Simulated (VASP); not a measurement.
# TaN (P-6m2) in VASP: single point with PBEsol

Aim: the single point of TaN with PBEsol.

All numbers are computed with VASP 6.6.1; they aren't measurements. Logs are shortened: lines on timing, memory, paths and dates and some standing lists are left out, and cuts for length are marked.

**1. The cell of the first run**

The structure is hexagonal, space group P-6m2 (No. 187). Conventional cell: a = 2.924 Å, b = 2.924 Å, c = 2.870 Å, α = 90.00°, β = 90.00°, γ = 120.00°. Within 3.0 Å of Ta (site symmetry -6m2) lie 6 N at 2.22 Å and 8 Ta at 2.87 to 2.92 Å. Within 3.0 Å of N (site symmetry -6m2) lie 6 Ta at 2.22 Å and 8 N at 2.87 to 2.92 Å.

**2. Single point, PBEsol**

Contents of INCAR:

```
SYSTEM = TaN
ALGO = Normal
EDIFF = 1E-6
ENCUT = 600
GGA = PS
GGA_COMPAT = .False.
ISIF = 2
ISMEAR = 0
LASPH = .True.
LCHARG = .False.
LREAL = .False.
LWAVE = .False.
NBANDS = 15
NELM = 120
PREC = Accurate
SIGMA = 0.1
```

Contents of KPOINTS:

```
k-points
0
Gamma
  18 18 14
  0 0 0
```

Contents of POSCAR:

```
TaN
1.0
    2.9239131099      0.0000000000      0.0000000000
   -1.4619565550      2.5321830317      0.0000000000
    0.0000000000      0.0000000000      2.8704945932
Ta N
1 1
Direct
    0.0000000000      0.0000000000      0.0000000000
    0.3333333333      0.6666666667      0.5000000000
```

Potentials or basis: VASP PAW PBE potentials, release 64 (Ta_pv, N).

Run with:

```console
$ cat potpaw_PBE.64/Ta_pv/POTCAR potpaw_PBE.64/N/POTCAR > POTCAR
$ mpirun -np 1 vasp_std > vasp.out
```

OUTCAR:

```text
SYSTEM = TaN
   EDIFF = 1E-6
   ENCUT = 600
   GGA = PS
   ISIF = 2
   ISMEAR = 0
   LASPH = .True.
   LREAL = .False.
   NELM = 120
   PREC = Accurate

 ion  position               nearest neighbor table
   1  0.000  0.000  0.000-   2 2.22   2 2.22   2 2.22   2 2.22   2 2.22   2 2.22
   2  0.333  0.667  0.500-   1 2.22   1 2.22   1 2.22   1 2.22   1 2.22   1 2.22

  LATTYP: Found a hexagonal cell.
 ALAT       =     2.9239131099
 C/A-ratio  =     0.9817304705

  Lattice vectors:

 A1 = (   2.9239131099,   0.0000000000,   0.0000000000)
 A2 = (  -1.4619565550,   2.5321830317,   0.0000000000)
 A3 = (   0.0000000000,   0.0000000000,   2.8704945932)

Analysis of symmetry for initial positions (statically):
=====================================================================
 Subroutine PRICEL returns:
 Original cell was already a primitive cell.

 Routine SETGRP: Setting up the symmetry group for a
 hexagonal supercell.

 Subroutine GETGRP returns: Found 12 space group operations
 (whereof 12 operations were pure point group operations)
 out of a pool of 24 trial point group operations.

The static configuration has the point symmetry D_3h.

Analysis of symmetry for dynamics (positions and initial velocities):
=====================================================================
 Subroutine PRICEL returns:
 Original cell was already a primitive cell.

 Routine SETGRP: Setting up the symmetry group for a
 hexagonal supercell.

 Subroutine GETGRP returns: Found 12 space group operations
 (whereof 12 operations were pure point group operations)
 out of a pool of 24 trial point group operations.

The dynamic configuration has the point symmetry D_3h.

 Subroutine INISYM returns: Found 12 space group operations
 (whereof 12 operations are pure point group operations),
 and found     1 'primitive' translations

----------------------------------------------------------------------------------------

                                     Primitive cell

  volume of cell :      21.2528

  direct lattice vectors                    reciprocal lattice vectors
     2.923913110  0.000000000  0.000000000     0.342007427  0.197458080  0.000000000
    -1.461956555  2.532183032  0.000000000     0.000000000  0.394916160  0.000000000
     0.000000000  0.000000000  2.870494593     0.000000000  0.000000000  0.348372020

  length of vectors
     2.923913110  2.923913110  2.870494593     0.394916160  0.394916160  0.348372020

  position of ions in fractional coordinates (direct lattice)
     0.000000000  0.000000000  0.000000000
     0.333333333  0.666666667  0.500000000

  ion indices of the primitive-cell ions
   primitive index   ion index
                 1           1
                 2           2

----------------------------------------------------------------------------------------

 KPOINTS: k-points

Automatic generation of k-mesh.
 Grid dimensions read from file:
 generate k-points for:   18   18   14

 Generating k-lattice:

  Cartesian coordinates                     Fractional coordinates (reciprocal lattice)
     0.019000413  0.010969893  0.000000000     0.055555556  0.000000000  0.000000000
     0.000000000  0.021939787  0.000000000     0.000000000  0.055555556  0.000000000
     0.000000000  0.000000000  0.024883716     0.000000000  0.000000000  0.071428571

  Length of vectors
     0.021939787  0.021939787  0.024883716

  Shift w.r.t. Gamma in fractional coordinates (k-lattice)
     0.000000000  0.000000000  0.000000000

 Subroutine IBZKPT returns following result:
 ===========================================

 Found    296 irreducible k-points:

 Following reciprocal coordinates:
            Coordinates               Weight
  0.000000  0.000000  0.000000      1.000000
  0.055556 -0.000000  0.000000      6.000000
  0.111111 -0.000000  0.000000      6.000000
  0.166667 -0.000000  0.000000      6.000000
  0.222222 -0.000000  0.000000      6.000000
  0.277778 -0.000000  0.000000      6.000000
[... 16 lines left out ...]
  0.333333  0.111111  0.000000     12.000000
  0.388889  0.111111  0.000000     12.000000
 [... further k-points ...]
   k-points           NKPTS =    296   k-points in BZ     NKDIM =    296   number of bands    NBANDS=     15
   number of dos      NEDOS =    301   number of ions     NIONS =      2
   total plane-waves  NPLWV =  13824
   dimension x,y,z NGX =    24 NGY =   24 NGZ =   24
   dimension x,y,z NGXF=    48 NGYF=   48 NGZF=   48
   ions per type =               1   1
   NGX,Y,Z   is equivalent  to a cutoff of  13.65, 13.65, 13.90 a.u.
   NGXF,Y,Z  is equivalent  to a cutoff of  27.29, 27.29, 27.80 a.u.
 SYSTEM =  TaN
   PREC   = accura    normal or accurate (medium, high low for compatibility)
   ISTART =      0    job   : 0-new  1-cont  2-samecut
   ICHARG =      2    charge: 1-file 2-atom 10-const
   ISPIN  =      1    spin polarized calculation?
   LNONCOLLINEAR =      F non collinear calculations
   LSORBIT =      F    spin-orbit coupling
   LASPH  =      T    aspherical Exc in radial PAW
   ENCUT  =  600.0 eV  44.10 Ry    6.64 a.u.   5.84  5.84  5.73*2*pi/ulx,y,z
   NELM   =    120;   NELMIN=  2; NELMDL= -5     # of ELM steps
   EDIFF  = 0.1E-05   stopping-criterion for ELM
   LREAL  =      F    real-space projection
   EDIFFG = 0.1E-04   stopping-criterion for IOM
   NSW    =      0    number of steps for IOM
   IBRION =     -1    ionic relax: 0-MD 1-quasi-New 2-CG
   NFREE  =      0    steps in history (QN), initial steepest desc. (CG)
   ISIF   =      2    stress and relaxation
   ISYM   =      2    0-nonsym 1-usesym 2-fastsym
   POTIM  = 0.5000    time-step for ionic-motion
   TEBEG  =    0.0;   TEEND  =   0.0 temperature during run
   PSTRESS=    0.0 pullay stress
   NELECT =      16.0000    total number of electrons
   NUPDOWN=      -1.0000    fix difference up-down
   EMIN   =  10.00;   EMAX   =-10.00  energy-range for DOS
   EFERMI =   0.00;   METHOD = LEGACY
   ISMEAR =     0;   SIGMA  =   0.10  broadening in eV -4-tet -1-fermi 0-gaus
   EFERMI_NEDOS =   21; number of points for ismear=-14 and -15
   IALGO  =     38    algorithm
   IMIX   =      4    mixing-type and parameters
     AMIX     =   0.40;   BMIX     =  1.00
     AMIX_MAG =   1.60;   BMIX_MAG =  1.00
  volume/ion in A,a.u.               =      10.63        71.71
  Fermi-wavevector in a.u.,A,eV,Ry     =   1.489279  2.814329 30.177068  2.217952
  Thomas-Fermi vector in A             =   2.602208
   LORBIT       =      0    0 simple, 1 ext, 2 COOP (PROOUT), +10 PAW based schemes
   GGA     = PS    functional components
   LHFCALC =     F    Hartree Fock is set to
   AEXX    =    0.0000 exact exchange contribution
   IVDW    =     0    specifies the selected vdW correction
   LEPSILON=     F    determine dielectric tensor
   LRPA    =     F    only Hartree local field effects (RPA)
 non-spin polarized calculation
 Gauss-broadening in eV      SIGMA  =   0.10
  energy-cutoff  :      600.00
  volume of cell :       21.25
 maximum number of plane-waves:       724
 NGX is ok and might be reduce to    24

 number of electron      16.0000000 magnetization

 Free energy of the ion-electron system (eV)
  ---------------------------------------------------
  ext. energy  EPLUGINS =         0.00000000
  ---------------------------------------------------
  free energy    TOTEN  =       -23.80788552 eV

  energy without entropy =      -23.80763339  energy(sigma->0) =      -23.80775945

 E-fermi :   8.2100     XC(G=0): -13.5817

 val. band max:        8.1686071446   @ k =   0.0000   0.0000   0.4286
 cond. band min:       8.2410778722   @ k =   0.0556  -0.0000   0.5000
 fundamental gap:      0.0724707276
 Fermi energy:         8.2099603368

 k-point     1 :       0.0000    0.0000    0.0000
  band No.  band energies     occupation
      1     -26.5008      2.00000
      2     -26.2261      2.00000
      3     -26.2261      2.00000
      4      -9.6045      2.00000
      5       3.6173      2.00000
      6       3.6173      2.00000
      7       3.9459      2.00000
      8       5.3104      2.00000
      9      10.5635      0.00000
     10      11.8994      0.00000
     11      11.8994      0.00000
     12      12.2976      0.00000
     13      12.2976      0.00000
     14      21.3371      0.00000
     15      21.7406      0.00000

 k-point     2 :       0.0556   -0.0000    0.0000
  band No.  band energies     occupation
      1     -26.4962      2.00000
      2     -26.2622      2.00000
      3     -26.2337      2.00000
      4      -9.5373      2.00000
      5       3.4037      2.00000
      6       3.6682      2.00000
      7       4.0512      2.00000
      8       5.2127      2.00000
      9      10.8101      0.00000
     10      11.7542      0.00000
     11      11.9081      0.00000
     12      12.2631      0.00000
     13      12.3889      0.00000
     14      21.3311      0.00000
     15      21.7348      0.00000

 k-point     3 :       0.1111   -0.0000    0.0000
  band No.  band energies     occupation
      1     -26.4831      2.00000
      2     -26.3648      2.00000
      3     -26.2556      2.00000
      4      -9.3432      2.00000
      5       2.9027      2.00000
      6       3.8131      2.00000
      7       4.2951      2.00000
      8       4.9470      2.00000
      9      11.2871      0.00000
     10      11.5451      0.00000
     11      11.9437      0.00000
     12      12.1652      0.00000
     13      12.6264      0.00000
     14      21.3109      0.00000
     15      21.7210      0.00000
[... 343 lines left out ...]
 k-point    23 :       0.3333    0.1111    0.0000
  band No.  band energies     occupation
      1     -27.1774      2.00000
      2     -26.5209      2.00000
      3     -26.3603      2.00000
      4      -7.4249      2.00000
      5       0.2474      2.00000
      6       3.1718      2.00000
      7       4.0611      2.00000
      8       5.8645      2.00000
      9      10.6651      0.00000
     10      10.7007      0.00000
     11      13.1881      0.00000
     12      14.3098      0.00000
     13      16.0771      0.00000
     14      21.3834      0.00000
     15      21.7625      0.00000

 k-point    24 :       0.3889    0.1111    0.0000
  band No.  band energies     occupation
      1     -27.2536      2.00000
      2     -26.5483      2.00000
      3     -26.3476      2.00000
      4      -7.2068      2.00000
      5       0.0539      2.00000
      6       3.0307      2.00000
      7       3.9288      2.00000
      8       5.9208      2.00000
      9      10.5601      0.00000
     10      11.3651      0.00000
     11      12.9024      0.00000
     12      14.3889      0.00000
     13      16.9695      0.00000
     14      20.4999      0.00000
     15      21.6906      0.00000

 [... further k-points ...]

------------------------ aborting loop because EDIFF is reached ----------------------------------------

  FORCE on cell =-STRESS in cart. coord.  units (eV):
  Direction    XX          YY          ZZ          XY          YZ          ZX
  --------------------------------------------------------------------------------------
  -------------------------------------------------------------------------------------
  Total        0.0922848      0.0922848      0.1251539     -0.0000000     -0.0000000      0.0000000
  in kB        6.9570374      6.9570374      9.4349290     -0.0000000     -0.0000000      0.0000000
  external PRESSURE =       7.7830013 kB  Pullay stress =       0.0000000 kB

 VOLUME and BASIS-vectors are now :
 -----------------------------------------------------------------------------
  energy-cutoff  :      600.00
  volume of cell :       21.25
      direct lattice vectors                 reciprocal lattice vectors
     2.923913110  0.000000000  0.000000000     0.342007427  0.197458080  0.000000000
    -1.461956555  2.532183032  0.000000000     0.000000000  0.394916160  0.000000000
     0.000000000  0.000000000  2.870494593     0.000000000  0.000000000  0.348372020

 POSITION                                       TOTAL-FORCE (eV/Angst)
 -----------------------------------------------------------------------------------
      0.00000      0.00000      0.00000         0.000000      0.000000      0.000000
     -0.00000      1.68812      1.43525         0.000000      0.000000      0.000000
 -----------------------------------------------------------------------------------
    total drift:                                0.000000     -0.000000     -0.000000

  FREE ENERGIE OF THE ION-ELECTRON SYSTEM (eV)
  ---------------------------------------------------
  free  energy   TOTEN  =       -23.8078855167 eV

  energy  without entropy=      -23.8076333904  energy(sigma->0) =      -23.80775945
```

Wall time 60 s (1 thread of Intel Xeon (Emerald Rapids), shared host); peak memory 0.24 GiB.

Results:

```
Free energy            : -23.8079 eV
Pressure               : 0.8 GPa
Band gap on the k mesh : zero (bands 8 and 9 overlap by 0.35 eV)
```

Stress tensor (GPa, compression positive):
```
0.70 0.00 0.00
0.00 0.70 0.00
0.00 0.00 0.94
```

Caveat: the PAW data sets were made with another functional, which shifts forces and pressure a little; spin-orbit coupling is left out, which moves the levels of the heavy elements.

The gap in the log of VASP goes by the Fermi energy; the results here count the filled bands.